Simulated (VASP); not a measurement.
# HoNbSe3 (P6mm) in VASP: relaxation of cell and atoms with PBE

Aim: the relaxation of cell and atoms of HoNbSe3 with PBE.

Everything below comes from runs of VASP 6.6.1. Logs are shortened: lines on timing, memory, paths and dates and some standing lists are left out, and cuts for length are marked.

## 1. The cell of the first run

Symmetry: P6mm, No. 183, hexagonal system. Conventional cell: a = 4.719 Å, b = 4.719 Å, c = 7.752 Å, α = 90.00°, β = 90.00°, γ = 120.00°. Ho (site symmetry 6mm) has 7 Se at 2.62 to 3.30 Å and 1 Nb at 2.71 Å within 3.5 Å. Within 3.2 Å of Nb (site symmetry 6mm) lie 7 Se at 2.42 to 2.86 Å and 1 Ho at 2.71 Å. Se (site symmetry 3m) has 3 Se at 2.72 Å and 3 Nb at 2.86 Å and 3 Ho at 3.30 Å within 3.6 Å. Se (site symmetry 6mm) has 1 Nb at 2.42 Å and 1 Ho at 2.62 Å within 3.2 Å.

The cell was generated, and may not be a known phase.

## 2. Relaxation of cell and atoms, PBE

INCAR

```
ALGO = Normal
EDIFF = 1E-7
EDIFFG = -0.01
ENCUT = 500
GGA = PE
GGA_COMPAT = False
IBRION = 2
ISIF = 3
ISMEAR = 0
LASPH = True
LCHARG = False
LMAXMIX = 6
LREAL = False
LWAVE = False
NELM = 200
NELMIN = 4
NSW = 100
PREC = Accurate
SIGMA = 0.1
```

KPOINTS

```
k-points
0
Gamma
  12 12 6
```

POSCAR

```
HoNbSe3
1.0
    4.7193245941      0.0000000000      0.0000000000
   -2.3596622971      4.0870549872      0.0000000000
    0.0000000000      0.0000000000      7.7516893104
Ho Nb Se
1 1 3
Direct
    0.0000000000      0.0000000000      0.9312045831
    0.0000000000      0.0000000000      0.2808547764
    0.3333333333      0.6666666667      0.1702478133
    0.6666666667      0.3333333333      0.1702478133
    0.0000000000      0.0000000000      0.5932734539
```

Potentials or basis: VASP PAW PBE potentials, release 64 (Ho_3, Nb_sv, Se), 4f in core.

On the command line:

```
$ cat potpaw_PBE.64/Ho_3/POTCAR potpaw_PBE.64/Nb_sv/POTCAR potpaw_PBE.64/Se/POTCAR > POTCAR
$ mpirun -np 1 vasp_std > vasp.out
```

OUTCAR:

```text
EDIFF = 1E-7
   EDIFFG = -0.01
   ENCUT = 500
   GGA = PE
   IBRION = 2
   ISIF = 3
   ISMEAR = 0
   LASPH = True
   LREAL = False
   NELM = 200
   NELMIN = 4
   NSW = 100
   PREC = Accurate

 ion  position               nearest neighbor table
   1  0.000  0.000  0.931-   5 2.62   2 2.71   4 3.30   3 3.30   4 3.30   3 3.30   4 3.30   3 3.30

   2  0.000  0.000  0.281-   5 2.42   1 2.71   4 2.86   3 2.86   4 2.86   3 2.86   4 2.86   3 2.86

   3  0.333  0.667  0.170-   4 2.72   4 2.72   4 2.72   2 2.86   2 2.86   2 2.86   1 3.30   1 3.30
                             1 3.30
   4  0.667  0.333  0.170-   3 2.72   3 2.72   3 2.72   2 2.86   2 2.86   2 2.86   1 3.30   1 3.30
                             1 3.30
   5  0.000  0.000  0.593-   2 2.42   1 2.62

  LATTYP: Found a hexagonal cell.
 ALAT       =     4.7193245941
 C/A-ratio  =     1.6425420960

  Lattice vectors:

 A1 = (   4.7193245941,   0.0000000000,   0.0000000000)
 A2 = (  -2.3596622971,   4.0870549872,   0.0000000000)
 A3 = (   0.0000000000,   0.0000000000,   7.7516893104)

Analysis of symmetry for initial positions (statically):
=====================================================================
 Subroutine PRICEL returns:
 Original cell was already a primitive cell.

 Routine SETGRP: Setting up the symmetry group for a
 hexagonal supercell.

 Subroutine GETGRP returns: Found 12 space group operations
 (whereof 12 operations were pure point group operations)
 out of a pool of 24 trial point group operations.

The static configuration has the point symmetry C_6v.

Analysis of symmetry for dynamics (positions and initial velocities):
=====================================================================
 Subroutine PRICEL returns:
 Original cell was already a primitive cell.

 Routine SETGRP: Setting up the symmetry group for a
 hexagonal supercell.

 Subroutine GETGRP returns: Found 12 space group operations
 (whereof 12 operations were pure point group operations)
 out of a pool of 24 trial point group operations.

The dynamic configuration has the point symmetry C_6v.

 Subroutine INISYM returns: Found 12 space group operations
 (whereof 12 operations are pure point group operations),
 and found     1 'primitive' translations

----------------------------------------------------------------------------------------

                                     Primitive cell

  volume of cell :     149.5157

  direct lattice vectors                    reciprocal lattice vectors
     4.719324594  0.000000000  0.000000000     0.211894728  0.122337478  0.000000000
    -2.359662297  4.087054987  0.000000000     0.000000000  0.244674956  0.000000000
     0.000000000  0.000000000  7.751689310     0.000000000  0.000000000  0.129004138

  length of vectors
     4.719324594  4.719324594  7.751689310     0.244674956  0.244674956  0.129004138

  position of ions in fractional coordinates (direct lattice)
     0.000000000  0.000000000  0.931204583
     0.000000000  0.000000000  0.280854776
     0.333333333  0.666666667  0.170247813
     0.666666667  0.333333333  0.170247813
     0.000000000  0.000000000  0.593273454

  ion indices of the primitive-cell ions
   primitive index   ion index
                 1           1
                 2           2
                 3           3
                 4           4
                 5           5

----------------------------------------------------------------------------------------

 KPOINTS: k-points

Automatic generation of k-mesh.
 Grid dimensions read from file:
 generate k-points for:   12   12    6

 Generating k-lattice:

  Cartesian coordinates                     Fractional coordinates (reciprocal lattice)
     0.017657894  0.010194790  0.000000000     0.083333333 -0.000000000  0.000000000
     0.000000000  0.020389580  0.000000000     0.000000000  0.083333333  0.000000000
     0.000000000  0.000000000  0.021500690     0.000000000  0.000000000  0.166666667

  Length of vectors
     0.020389580  0.020389580  0.021500690

  Shift w.r.t. Gamma in fractional coordinates (k-lattice)
     0.000000000  0.000000000  0.000000000

 Subroutine IBZKPT returns following result:
 ===========================================

 Found     76 irreducible k-points:

 Following reciprocal coordinates:
            Coordinates               Weight
  0.000000  0.000000  0.000000      1.000000
  0.083333 -0.000000  0.000000      6.000000
  0.166667  0.000000  0.000000      6.000000
  0.250000  0.000000  0.000000      6.000000
  0.333333 -0.000000  0.000000      6.000000
  0.416667  0.000000  0.000000      6.000000
[... 16 lines left out ...]
  0.250000  0.000000  0.166667     12.000000
  0.333333 -0.000000  0.166667     12.000000
 [... further k-points ...]
   k-points           NKPTS =     76   k-points in BZ     NKDIM =     76   number of bands    NBANDS=     24
   number of dos      NEDOS =    301   number of ions     NIONS =      5
   total plane-waves  NPLWV =  77760
   dimension x,y,z NGX =    36 NGY =   36 NGZ =   60
   dimension x,y,z NGXF=    72 NGYF=   72 NGZF=  120
   ions per type =               1   1   3
   NGX,Y,Z   is equivalent  to a cutoff of  12.68, 12.68, 12.87 a.u.
   NGXF,Y,Z  is equivalent  to a cutoff of  25.36, 25.36, 25.74 a.u.
 SYSTEM =  unknown system
   PREC   = accura    normal or accurate (medium, high low for compatibility)
   ISTART =      0    job   : 0-new  1-cont  2-samecut
   ICHARG =      2    charge: 1-file 2-atom 10-const
   ISPIN  =      1    spin polarized calculation?
   LNONCOLLINEAR =      F non collinear calculations
   LSORBIT =      F    spin-orbit coupling
   LASPH  =      T    aspherical Exc in radial PAW
   ENCUT  =  500.0 eV  36.75 Ry    6.06 a.u.   8.60  8.60 14.13*2*pi/ulx,y,z
   NELM   =    200;   NELMIN=  4; NELMDL= -5     # of ELM steps
   EDIFF  = 0.1E-06   stopping-criterion for ELM
   LREAL  =      F    real-space projection
   EDIFFG = -.1E-01   stopping-criterion for IOM
   NSW    =    100    number of steps for IOM
   IBRION =      2    ionic relax: 0-MD 1-quasi-New 2-CG
   NFREE  =      1    steps in history (QN), initial steepest desc. (CG)
   ISIF   =      3    stress and relaxation
   ISYM   =      2    0-nonsym 1-usesym 2-fastsym
   POTIM  = 0.5000    time-step for ionic-motion
   TEBEG  =    0.0;   TEEND  =   0.0 temperature during run
   PSTRESS=    0.0 pullay stress
   NELECT =      40.0000    total number of electrons
   NUPDOWN=      -1.0000    fix difference up-down
   EMIN   =  10.00;   EMAX   =-10.00  energy-range for DOS
   EFERMI =   0.00;   METHOD = LEGACY
   ISMEAR =     0;   SIGMA  =   0.10  broadening in eV -4-tet -1-fermi 0-gaus
   EFERMI_NEDOS =   21; number of points for ismear=-14 and -15
   IALGO  =     38    algorithm
   IMIX   =      4    mixing-type and parameters
     AMIX     =   0.40;   BMIX     =  1.00
     AMIX_MAG =   1.60;   BMIX_MAG =  1.00
  volume/ion in A,a.u.               =      29.90       201.80
  Fermi-wavevector in a.u.,A,eV,Ry     =   1.054871  1.993417 15.139915  1.112752
  Thomas-Fermi vector in A             =   2.190047
   LORBIT       =      0    0 simple, 1 ext, 2 COOP (PROOUT), +10 PAW based schemes
   GGA     = PE    functional components
   LHFCALC =     F    Hartree Fock is set to
   AEXX    =    0.0000 exact exchange contribution
   IVDW    =     0    specifies the selected vdW correction
   LEPSILON=     F    determine dielectric tensor
   LRPA    =     F    only Hartree local field effects (RPA)
 conjugate gradient relaxation of ions
 non-spin polarized calculation
 Gauss-broadening in eV      SIGMA  =   0.10
  energy-cutoff  :      500.00
  volume of cell :      149.52
 maximum number of plane-waves:      3825
 NGX is ok and might be reduce to    36
   NGX = 17   NGY = 17   NGZ = 29

--------------------------------------- Ionic step        1  -------------------------------------------

 number of electron      39.9999998 magnetization

 Free energy of the ion-electron system (eV)
  ---------------------------------------------------
  ext. energy  EPLUGINS =         0.00000000
  ---------------------------------------------------
  free energy    TOTEN  =       -26.38887958 eV

  energy without entropy =      -26.37343363  energy(sigma->0) =      -26.38115661

------------------------ aborting loop because EDIFF is reached ----------------------------------------

  FORCE on cell =-STRESS in cart. coord.  units (eV):
  Direction    XX          YY          ZZ          XY          YZ          ZX
  --------------------------------------------------------------------------------------
  -------------------------------------------------------------------------------------
  Total       -0.2584011     -0.2584011      1.1703472      0.0000000      0.0000000     -0.0000000
  in kB       -2.7689704     -2.7689704     12.5411858      0.0000000      0.0000000     -0.0000000
  external PRESSURE =       2.3344150 kB  Pullay stress =       0.0000000 kB
[... 98 lines left out ...]
  FREE ENERGIE OF THE ION-ELECTRON SYSTEM (eV)
  ---------------------------------------------------
  free  energy   TOTEN  =       -26.3974446866 eV

  energy  without entropy=      -26.3812611975  energy(sigma->0) =      -26.38935294

[... ionic steps 4 to 7 ...]

--------------------------------------- Ionic step        8  -------------------------------------------

 number of electron      39.9999997 magnetization

------------------------ aborting loop because EDIFF is reached ----------------------------------------

  FORCE on cell =-STRESS in cart. coord.  units (eV):
  Direction    XX          YY          ZZ          XY          YZ          ZX
  --------------------------------------------------------------------------------------
  -------------------------------------------------------------------------------------
  Total        0.0232057      0.0232057     -0.0017126     -0.0000000      0.0000000     -0.0000000
  in kB        0.2489037      0.2489037     -0.0183696     -0.0000000      0.0000000     -0.0000000
  external PRESSURE =       0.1598126 kB  Pullay stress =       0.0000000 kB
[... 63 lines left out ...]
  energy  without entropy=      -26.3827907512  energy(sigma->0) =      -26.39093187

--------------------------------------- Ionic step       10  -------------------------------------------

 number of electron      39.9999997 magnetization

 Free energy of the ion-electron system (eV)
  ---------------------------------------------------
  ext. energy  EPLUGINS =         0.00000000
  ---------------------------------------------------
  free energy    TOTEN  =       -26.39910169 eV

  energy without entropy =      -26.38280630  energy(sigma->0) =      -26.39095400

 E-fermi :   3.7528     XC(G=0):  -8.7625

 val. band max:        3.7481525077   @ k =   0.5000   0.0000   0.3333
 cond. band min:       3.7657868062   @ k =   0.4167   0.1667   0.3333
 fundamental gap:      0.0176342985
 Fermi energy:         3.7527602395

 k-point     1 :       0.0000    0.0000    0.0000
  band No.  band energies     occupation
      1     -52.0182      2.00000
      2     -28.1519      2.00000
      3     -28.1519      2.00000
      4     -28.0966      2.00000
      5     -21.5505      2.00000
      6     -21.5505      2.00000
[... 637 lines left out ...]
     23       4.6635      0.00000
     24       5.2293      0.00000

 [... further k-points ...]

------------------------ aborting loop because EDIFF is reached ----------------------------------------

  FORCE on cell =-STRESS in cart. coord.  units (eV):
  Direction    XX          YY          ZZ          XY          YZ          ZX
  --------------------------------------------------------------------------------------
  -------------------------------------------------------------------------------------
  Total       -0.0001484     -0.0001484     -0.0232341      0.0000000     -0.0000000      0.0000000
  in kB       -0.0015909     -0.0015909     -0.2490512      0.0000000     -0.0000000      0.0000000
  external PRESSURE =      -0.0840777 kB  Pullay stress =       0.0000000 kB
[... 20 lines left out ...]
  FREE ENERGIE OF THE ION-ELECTRON SYSTEM (eV)
  ---------------------------------------------------
  free  energy   TOTEN  =       -26.3991016932 eV

  energy  without entropy=      -26.3828063020  energy(sigma->0) =      -26.39095400

 reached required accuracy - stopping structural energy minimisation
```

Wall time 52 min (1 thread of AMD EPYC 7R43 (Zen 3), shared host); peak memory 0.45 GiB.

Results:

```yaml
Free_energy: -26.3991 eV
Relaxed_volume: 29.89 Å³/atom
Relaxed_cell: a = 4.698 Å, b = 4.698 Å, c = 7.821 Å, α = 90.00°, β = 90.00°, γ = 120.00°
Space_group_after_relaxing_to_0.1_Å: P6mm (No. 183)
Energy_gained_by_relaxing: 2.0 meV/atom
Ionic_steps: 10
Pressure_after_relaxing: 0.0 GPa
Largest_force_after_relaxing: 0.005 eV/Å
Band_gap_on_the_k_mesh: zero (bands 20 and 21 overlap by 0.44 eV)
```

Forces in eV/Å, atoms in the order of the input:
```
Ho   0.000  0.000 -0.002
Nb   0.000  0.000  0.005
Se   0.000  0.000 -0.001
Se   0.000  0.000 -0.001
Se   0.000  0.000 -0.002
```

Step by step:
| step | energy change (eV) | largest force (eV/Å) | pressure (GPa) | volume (Å³) |
| --- | --- | --- | --- | --- |
| 1 | 0.0000 | 0.2637 | 0.23 | 149.52 |
| 2 | -0.0083 | 0.0888 | -0.40 | 150.45 |
| 3 | -0.0086 | 0.1125 | -0.31 | 150.31 |
| 4 | -0.0098 | 0.0824 | 0.07 | 149.27 |
| 5 | -0.0099 | 0.0392 | -0.02 | 149.50 |
| 6 | -0.0100 | 0.0178 | 0.01 | 149.37 |
| 7 | -0.0101 | 0.0197 | 0.02 | 149.34 |
| 8 | -0.0101 | 0.0194 | 0.02 | 149.37 |
| 9 | -0.0102 | 0.0185 | 0.00 | 149.44 |
| 10 | -0.0102 | 0.0049 | -0.01 | 149.47 |

Final structure:
```
CELL_PARAMETERS angstrom
4.69760 0.00000 0.00000
-2.34880 4.06824 0.00000
0.00000 0.00000 7.82104
ATOMIC_POSITIONS crystal
Ho 0.00000 0.00000 0.92869
Nb 0.00000 0.00000 0.28245
Se 0.33333 0.66667 0.17124
Se 0.66667 0.33333 0.17124
Se 0.00000 0.00000 0.59221
```

Caveat: spin-orbit coupling is left out, which moves the levels of the heavy elements; the 4f electrons are frozen in the core, so they carry no moment and show no levels; the run has no spin polarisation.
